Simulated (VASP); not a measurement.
CuI:

```
Cu I
1.0
     7.40485    0.03211    0.02169
     0.03211    7.64271   -0.04924
     0.02169   -0.04924    7.53975
Cu I
6 6
Direct
  0.75648 0.51190 0.99427
  0.50279 0.99794 0.74484
  0.99071 0.75121 0.50527
  0.00272 0.25391 0.49002
  0.25927 0.48703 0.99712
  0.49873 0.99840 0.25449
  0.50371 0.75755 0.00445
  0.73876 0.00400 0.50042
  0.98997 0.49896 0.75467
  0.25180 0.99458 0.50176
  0.00415 0.49910 0.25243
  0.50092 0.24542 0.00024
```

| Property | Result |
| --- | --- |
| Program | VASP 6.6.1 |
| Task | relaxation of cell and atoms |
| Functional | PBE |
| Potentials or basis | VASP PAW PBE potentials, release 64 (Cu, I) |
| Cutoff | 600 eV |
| k mesh | 2 × 2 × 2 |
| Occupations | gaussian, width 0.1 eV |
| Spin | no spin polarisation |

At the start: pressure 0.2 GPa; volume 35.56 Å³/atom.

Q: Where does the relaxation end?

A: Over 20 steps the energy falls by 13.5 meV/atom and the volume is 35.58 Å³/atom (+0.1 %); space group P1 (No. 1, to 0.1 Å) before, C2/c (No. 15, to 0.1 Å).

Step by step:
| step | energy change (eV) | largest force (eV/Å) | pressure (GPa) | volume (Å³) |
| --- | --- | --- | --- | --- |
| 1 | 0.0000 | 0.8713 | 0.18 | 426.67 |
| 2 | -0.1096 | 0.2636 | -0.16 | 429.13 |
| 3 | -0.1223 | 0.2295 | -0.25 | 430.30 |
| 4 | -0.1390 | 0.1692 | -0.01 | 426.81 |
| 5 | -0.1465 | 0.1192 | 0.20 | 423.53 |
| 6 | -0.1470 | 0.1149 | 0.27 | 422.50 |
| 7 | -0.1548 | 0.0655 | -0.02 | 425.25 |
| 8 | -0.1552 | 0.0623 | -0.02 | 425.74 |
| 9 | -0.1551 | 0.0765 | -0.09 | 426.71 |
| 10 | -0.1553 | 0.0647 | 0.00 | 426.05 |
| 11 | -0.1552 | 0.0719 | -0.02 | 426.45 |
| 12 | -0.1577 | 0.0539 | -0.06 | 426.73 |
| 13 | -0.1587 | 0.0661 | -0.10 | 427.30 |
| 14 | -0.1590 | 0.0538 | -0.12 | 427.11 |
| 15 | -0.1604 | 0.0487 | 0.06 | 425.16 |
| 16 | -0.1604 | 0.0491 | 0.05 | 425.20 |
| 17 | -0.1614 | 0.0413 | 0.04 | 425.43 |
| 18 | -0.1618 | 0.0485 | 0.02 | 425.68 |
| 19 | -0.1624 | 0.0283 | -0.01 | 426.37 |
| 20 | -0.1624 | 0.0247 | -0.06 | 427.01 |

Final structure:
```xyz
12
Lattice="7.5265 0.0174 -0.0141 0.0177 7.5294 0.0064 -0.0154 0.0072 7.5352" Properties=species:S:1:pos:R:3 pbc="T T T"
Cu    5.6647    3.7992    0.0030
Cu    3.7519    0.0150    5.6492
Cu    7.5056    5.6712    3.7729
Cu    0.0077    1.8864    3.7461
Cu    1.8843    3.7520    7.5170
Cu    3.7573    7.5372    1.8862
I     3.7570    5.6565   -0.0020
I     5.6319    0.0337    3.7589
I     7.5169    3.7718    5.6362
I     1.8880    7.5220    3.7746
I     0.0240    3.7823    1.8857
I     3.7994    1.8890    0.0016
```

Caveat: the k points lie up to 0.42 Å⁻¹ apart in the final cell.

The PBE cell relaxation behind this (12 atoms in its input) took 1.8 h (wall time) on one MPI rank of Intel Xeon Platinum 8488C (Sapphire Rapids). Launch command: `mpirun -np 1 vasp_std > vasp.out`. The host was shared, so the time is rough.
